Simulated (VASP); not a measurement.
# SrCl2 in VASP: notebook

The runs below take SrCl2 through single point, with PBE, r2SCAN.

Program: VASP 6.6.1. These are calculated values, not measurements. Logs are shortened: lines on timing, memory, paths and dates and some standing lists are left out, and cuts for length are marked.

### 1 The cell of the first run

The cell holds a slab with vacuum, 3 atoms: a = 4.187 Å, b = 4.187 Å, c = 31.153 Å, α = 90.00°, β = 90.00°, γ = 120.00°.

### 2 Single point, PBE

File INCAR:

```
SYSTEM = SrCl2
PREC = Accurate
ENCUT = 520
EDIFF = 1E-6
ISMEAR = 0
SIGMA = 0.01
LREAL = .FALSE.
LASPH = .TRUE.
NELM = 60
ALGO = Normal
ISIF = 2
LWAVE = .FALSE.
LCHARG = .TRUE.
LDIPOL = .TRUE.
IDIPOL = 3
DIPOL = 0.5 0.5 0.289
GGA = PE
LELF = .TRUE.
LVHAR = .TRUE.
LVACPOTAV = .TRUE.
NBANDS = 19
```

File KPOINTS:

```
regular mesh
0
G
  12 12 1
  0 0 0
```

File POSCAR:

```
SrCl2
1.0
    4.1871132350      0.0000000000      0.0000000000
   -2.0935566175      3.6261464300      0.0000000000
    0.0000000000      0.0000000000     31.1533909600
Sr Cl
1 2
Direct
    0.3333333333      0.6666666667      0.2888931100
    0.6666666667      0.3333333333      0.3419823658
    0.6666666667      0.3333333333      0.2358038541
```

Potentials or basis: VASP PAW PBE potentials, release 64 (Sr_sv, Cl).

Command:

```sh
$ cat potpaw_PBE.64/Sr_sv/POTCAR potpaw_PBE.64/Cl/POTCAR > POTCAR
$ mpirun -np 1 vasp_std > vasp.out
```

OUTCAR:

```text
SYSTEM = SrCl2
   PREC = Accurate
   ENCUT = 520
   EDIFF = 1E-6
   ISMEAR = 0
   LREAL = .FALSE.
   LASPH = .TRUE.
   NELM = 60
   ISIF = 2
   GGA = PE

 ion  position               nearest neighbor table
   1  0.333  0.667  0.289-   2 2.93   2 2.93   2 2.93   3 2.93   3 2.93   3 2.93
   2  0.667  0.333  0.342-   1 2.93   1 2.93   1 2.93
   3  0.667  0.333  0.236-   1 2.93   1 2.93   1 2.93

  LATTYP: Found a hexagonal cell.
 ALAT       =     4.1871132350
 C/A-ratio  =     7.4403029513

  Lattice vectors:

 A1 = (   4.1871132350,   0.0000000000,   0.0000000000)
 A2 = (  -2.0935566175,   3.6261464300,   0.0000000000)
 A3 = (   0.0000000000,   0.0000000000,  31.1533909600)

Analysis of symmetry for initial positions (statically):
=====================================================================
 Subroutine PRICEL returns:
 Original cell was already a primitive cell.

 Routine SETGRP: Setting up the symmetry group for a
 hexagonal supercell.

 Subroutine GETGRP returns: Found 12 space group operations
 (whereof  6 operations were pure point group operations)
 out of a pool of 24 trial point group operations.

The static configuration has the point symmetry C_3v.
 The point group associated with its full space group is D_3h.

Analysis of symmetry for dynamics (positions and initial velocities):
=====================================================================
 Subroutine PRICEL returns:
 Original cell was already a primitive cell.

 Routine SETGRP: Setting up the symmetry group for a
 hexagonal supercell.

 Subroutine GETGRP returns: Found 12 space group operations
 (whereof  6 operations were pure point group operations)
 out of a pool of 24 trial point group operations.

The dynamic configuration has the point symmetry C_3v.
 The point group associated with its full space group is D_3h.

 Subroutine INISYM returns: Found 12 space group operations
 (whereof  6 operations are pure point group operations),
 and found     1 'primitive' translations

----------------------------------------------------------------------------------------

                                     Primitive cell

  volume of cell :     473.0046

  direct lattice vectors                    reciprocal lattice vectors
     4.187113235  0.000000000  0.000000000     0.238828029  0.137887427  0.000000000
    -2.093556617  3.626146430  0.000000000     0.000000000  0.275774853  0.000000000
     0.000000000  0.000000000 31.153390960     0.000000000  0.000000000  0.032099234

  length of vectors
     4.187113235  4.187113235 31.153390960     0.275774853  0.275774853  0.032099234

  position of ions in fractional coordinates (direct lattice)
     0.333333333  0.666666667  0.288893110
     0.666666667  0.333333333  0.341982366
     0.666666667  0.333333333  0.235803854

  ion indices of the primitive-cell ions
   primitive index   ion index
                 1           1
                 2           2
                 3           3

----------------------------------------------------------------------------------------

 KPOINTS: regular mesh

Automatic generation of k-mesh.
 Grid dimensions read from file:
 generate k-points for:   12   12    1

 Generating k-lattice:

  Cartesian coordinates                     Fractional coordinates (reciprocal lattice)
     0.019902336  0.011490619  0.000000000     0.083333333  0.000000000  0.000000000
     0.000000000  0.022981238  0.000000000     0.000000000  0.083333333  0.000000000
     0.000000000  0.000000000  0.032099234     0.000000000  0.000000000  1.000000000

  Length of vectors
     0.022981238  0.022981238  0.032099234

  Shift w.r.t. Gamma in fractional coordinates (k-lattice)
     0.000000000  0.000000000  0.000000000

 Subroutine IBZKPT returns following result:
 ===========================================

 Found     19 irreducible k-points:

 Following reciprocal coordinates:
            Coordinates               Weight
  0.000000  0.000000  0.000000      1.000000
  0.083333  0.000000  0.000000      6.000000
  0.166667  0.000000  0.000000      6.000000
  0.250000  0.000000  0.000000      6.000000
  0.333333  0.000000  0.000000      6.000000
  0.416667  0.000000  0.000000      6.000000
[... 11 lines left out ...]
  0.333333  0.250000  0.000000     12.000000
  0.333333  0.333333  0.000000      2.000000
   k-points           NKPTS =     19   k-points in BZ     NKDIM =     19   number of bands    NBANDS=     19
   number of dos      NEDOS =    301   number of ions     NIONS =      3
   total plane-waves  NPLWV = 245760
   dimension x,y,z NGX =    32 NGY =   32 NGZ =  240
   dimension x,y,z NGXF=    64 NGYF=   64 NGZF=  480
   ions per type =               1   2
   NGX,Y,Z   is equivalent  to a cutoff of  12.71, 12.71, 12.81 a.u.
   NGXF,Y,Z  is equivalent  to a cutoff of  25.41, 25.41, 25.61 a.u.
 SYSTEM =  SrCl2
   PREC   = accura    normal or accurate (medium, high low for compatibility)
   ISTART =      0    job   : 0-new  1-cont  2-samecut
   ICHARG =      2    charge: 1-file 2-atom 10-const
   ISPIN  =      1    spin polarized calculation?
   LNONCOLLINEAR =      F non collinear calculations
   LSORBIT =      F    spin-orbit coupling
   LASPH  =      T    aspherical Exc in radial PAW
   ENCUT  =  520.0 eV  38.22 Ry    6.18 a.u.   7.79  7.79 57.92*2*pi/ulx,y,z
   NELM   =     60;   NELMIN=  2; NELMDL= -5     # of ELM steps
   EDIFF  = 0.1E-05   stopping-criterion for ELM
   LREAL  =      F    real-space projection
   EDIFFG = 0.1E-04   stopping-criterion for IOM
   NSW    =      0    number of steps for IOM
   IBRION =     -1    ionic relax: 0-MD 1-quasi-New 2-CG
   NFREE  =      0    steps in history (QN), initial steepest desc. (CG)
   ISIF   =      2    stress and relaxation
   ISYM   =      2    0-nonsym 1-usesym 2-fastsym
   POTIM  = 0.5000    time-step for ionic-motion
   TEBEG  =    0.0;   TEEND  =   0.0 temperature during run
   PSTRESS=    0.0 pullay stress
   NELECT =      24.0000    total number of electrons
   NUPDOWN=      -1.0000    fix difference up-down
   EMIN   =  10.00;   EMAX   =-10.00  energy-range for DOS
   EFERMI =   0.00;   METHOD = LEGACY
   ISMEAR =     0;   SIGMA  =   0.01  broadening in eV -4-tet -1-fermi 0-gaus
   EFERMI_NEDOS =   21; number of points for ismear=-14 and -15
   IALGO  =     38    algorithm
   IMIX   =      4    mixing-type and parameters
     AMIX     =   0.40;   BMIX     =  1.00
     AMIX_MAG =   1.60;   BMIX_MAG =  1.00
  volume/ion in A,a.u.               =     157.67      1064.00
  Fermi-wavevector in a.u.,A,eV,Ry     =   0.606071  1.145308  4.997719  0.367322
  Thomas-Fermi vector in A             =   1.660029
   LORBIT       =      0    0 simple, 1 ext, 2 COOP (PROOUT), +10 PAW based schemes
   GGA     = PE    functional components
   LHFCALC =     F    Hartree Fock is set to
   AEXX    =    0.0000 exact exchange contribution
   IVDW    =     0    specifies the selected vdW correction
   LEPSILON=     F    determine dielectric tensor
   LRPA    =     F    only Hartree local field effects (RPA)
 non-spin polarized calculation
 Gauss-broadening in eV      SIGMA  =   0.01
  energy-cutoff  :      520.00
  volume of cell :      473.00
 maximum number of plane-waves:     12792
 NGX is ok and might be reduce to    32
   NGX = 15   NGY = 15   NGZ =115

 dipolmoment           0.000000      0.000000     -0.000004 electrons x Angstroem

 number of electron      23.9999999 magnetization

 dipolmoment           0.000000      0.000000      0.000005 electrons x Angstroem

 Free energy of the ion-electron system (eV)
  ---------------------------------------------------
  ext. energy  EPLUGINS =         0.00000000
  ---------------------------------------------------
  free energy    TOTEN  =       -12.19365836 eV

  energy without entropy =      -12.19365836  energy(sigma->0) =      -12.19365836

 E-fermi :  -6.5871     XC(G=0):  -1.8429

 val. band max:       -6.6598940182   @ k =   0.1667   0.0833   0.0000
 cond. band min:      -1.6353712111   @ k =   0.5000   0.0000   0.0000
 fundamental gap:      5.0245228071
 Fermi energy:        -6.5871376324

 k-point     1 :       0.0000    0.0000    0.0000
  band No.  band energies     occupation
      1     -39.5267      2.00000
      2     -21.7355      2.00000
      3     -21.4992      2.00000
      4     -21.4992      2.00000
      5     -19.3808      2.00000
      6     -18.7652      2.00000
[... 11 lines left out ...]
     18       0.8177      0.00000
     19       0.8185      0.00000

 k-point     2 :       0.0833    0.0000    0.0000
  band No.  band energies     occupation
      1     -39.5256      2.00000
      2     -21.7222      2.00000
      3     -21.5338      2.00000
      4     -21.5030      2.00000
      5     -19.3457      2.00000
      6     -18.7798      2.00000
[... 11 lines left out ...]
     18       0.8984      0.00000
     19       1.0489      0.00000

 k-point     3 :       0.1667    0.0000    0.0000
  band No.  band energies     occupation
      1     -39.5229      2.00000
      2     -21.6853      2.00000
      3     -21.6229      2.00000
      4     -21.5134      2.00000
      5     -19.2551      2.00000
      6     -18.8205      2.00000
[... 11 lines left out ...]
     18       1.1192      0.00000
     19       1.3791      0.00000

 k-point     4 :       0.2500    0.0000    0.0000
  band No.  band energies     occupation
      1     -39.5190      2.00000
      2     -21.7344      2.00000
      3     -21.6330      2.00000
      4     -21.5275      2.00000
      5     -19.1416      2.00000
      6     -18.8780      2.00000
[... 297 lines left out ...]
     18       2.4596      0.00000
     19       2.9588      0.00000

 k-point    18 :       0.3333    0.2500    0.0000
  band No.  band energies     occupation
      1     -39.5100      2.00000
      2     -21.9057      2.00000
      3     -21.6306      2.00000
      4     -21.4998      2.00000
      5     -19.0224      2.00000
      6     -18.8971      2.00000
[... 11 lines left out ...]
     18       2.7661      0.00000
     19       3.2797      0.00000

 k-point    19 :       0.3333    0.3333    0.0000
  band No.  band energies     occupation
      1     -39.5095      2.00000
      2     -21.9053      2.00000
      3     -21.6468      2.00000
      4     -21.4919      2.00000
      5     -19.0308      2.00000
      6     -18.8831      2.00000
[... 11 lines left out ...]
     18       3.0040      0.00000
     19       3.2251      0.00000

------------------------ aborting loop because EDIFF is reached ----------------------------------------

  FORCE on cell =-STRESS in cart. coord.  units (eV):
  Direction    XX          YY          ZZ          XY          YZ          ZX
  --------------------------------------------------------------------------------------
  -------------------------------------------------------------------------------------
  Total        0.3614214      0.3614214      0.1818526      0.0000000      0.0000000      0.0000000
  in kB        1.2242188      1.2242188      0.6159772      0.0000000      0.0000000      0.0000000
  external PRESSURE =       1.0214716 kB  Pullay stress =       0.0000000 kB

 VOLUME and BASIS-vectors are now :
 -----------------------------------------------------------------------------
  energy-cutoff  :      520.00
  volume of cell :      473.00
      direct lattice vectors                 reciprocal lattice vectors
     4.187113235  0.000000000  0.000000000     0.238828029  0.137887427  0.000000000
    -2.093556617  3.626146430  0.000000000     0.000000000  0.275774853  0.000000000
     0.000000000  0.000000000 31.153390960     0.000000000  0.000000000  0.032099234

 POSITION                                       TOTAL-FORCE (eV/Angst)
 -----------------------------------------------------------------------------------
     -0.00000      2.41743      9.00000         0.000000     -0.000000     -0.000000
      2.09356      1.20872     10.65391        -0.000000      0.000000      0.063657
      2.09356      1.20872      7.34609        -0.000000      0.000000     -0.063657
 -----------------------------------------------------------------------------------
    total drift:                               -0.000001      0.000000      0.000077

  FREE ENERGIE OF THE ION-ELECTRON SYSTEM (eV)
  ---------------------------------------------------
  free  energy   TOTEN  =       -12.1936583569 eV

  energy  without entropy=      -12.1936583569  energy(sigma->0) =      -12.19365836

 vacuum level on the upper side and lower side of the slab         1.453         1.453
```

It took 5.8 min on 1 thread of Intel Xeon Platinum 8259CL at 2.50GHz (Skylake/Cascade Lake), shared host; peak memory 0.62 GiB.

Results:

| Property | Result |
| --- | --- |
| Free energy | -12.1937 eV |
| Largest force | 0.064 eV/Å |
| Band gap on the k mesh | 5.02 eV (least direct gap 5.06 eV) |

Forces on the atoms (eV/Å):
```
Sr   0.000  0.000  0.000
Cl   0.000  0.000  0.064
Cl   0.000  0.000 -0.064
```

### 3 Single point, r2SCAN

POSCAR is that of step 2.

File INCAR.step1:

```
ALGO = Normal ; DIPOL = 0.5 0.5 0.289
EDIFF = 1E-4 ; ENCUT = 520
GGA = PE ; IDIPOL = 3
ISMEAR = 0 ; LASPH = T
LCHARG = F ; LDIPOL = T
LREAL = F ; LWAVE = T
NBANDS = 19 ; NELM = 80
PREC = Accurate ; SIGMA = 0.01
```

File INCAR.step2:

```
ALGO = Normal ; DIPOL = 0.5 0.5 0.289
EDIFF = 1E-6 ; ENCUT = 520
IDIPOL = 3 ; ISIF = 2
ISMEAR = 0 ; ISTART = 1
LASPH = T ; LCHARG = T
LDIPOL = T ; LELF = T
LMIXTAU = T ; LREAL = F
LVACPOTAV = T ; LVHAR = T
LWAVE = F ; METAGGA = R2SCAN
NBANDS = 19 ; NELM = 80
PREC = Accurate ; SIGMA = 0.01
```

File KPOINTS:

```
k-points
0
Gamma
  12 12 1
```

Potentials or basis: VASP PAW PBE potentials, release 64 (Sr_sv, Cl).

Command:

```sh
$ cat potpaw_PBE.64/Sr_sv/POTCAR potpaw_PBE.64/Cl/POTCAR > POTCAR
$ cp INCAR.step1 INCAR
$ mpirun -np 1 vasp_std > vasp.out
$ cp INCAR.step2 INCAR
$ mpirun -np 1 vasp_std > vasp.out
```

It took 28 min on 1 thread of Intel Xeon Platinum 8259CL at 2.50GHz (Skylake/Cascade Lake), shared host; peak memory 0.68 GiB.

It converged, with:

| Property | Result |
| --- | --- |
| Free energy | -34.9425 eV |
| Largest force | 0.019 eV/Å |
| Band gap on the k mesh | 5.45 eV (least direct gap 5.48 eV) |
| Ionisation potential of the upper face | 8.50 eV |

Forces on the atoms (eV/Å):
```
Sr   0.000  0.000  0.000
Cl   0.000  0.000  0.019
Cl   0.000  0.000 -0.019
```

Levels at points of the mesh, in eV from the valence-band top:
| k point | band 9 | band 10 | band 11 | band 12 | band 13 | band 14 | band 15 | band 16 |
| --- | --- | --- | --- | --- | --- | --- | --- | --- |
| (0.00, 0.00, 0.00) | -0.78 | -0.52 | -0.52 | -0.03 | 5.63 | 7.13 | 7.49 | 7.49 |
| (0.50, 0.00, 0.00) | -1.18 | -0.86 | -0.68 | -0.03 | 5.45 | 7.95 | 8.56 | 9.13 |

Caveat: the PAW data sets were made with another functional, which shifts forces and pressure a little.
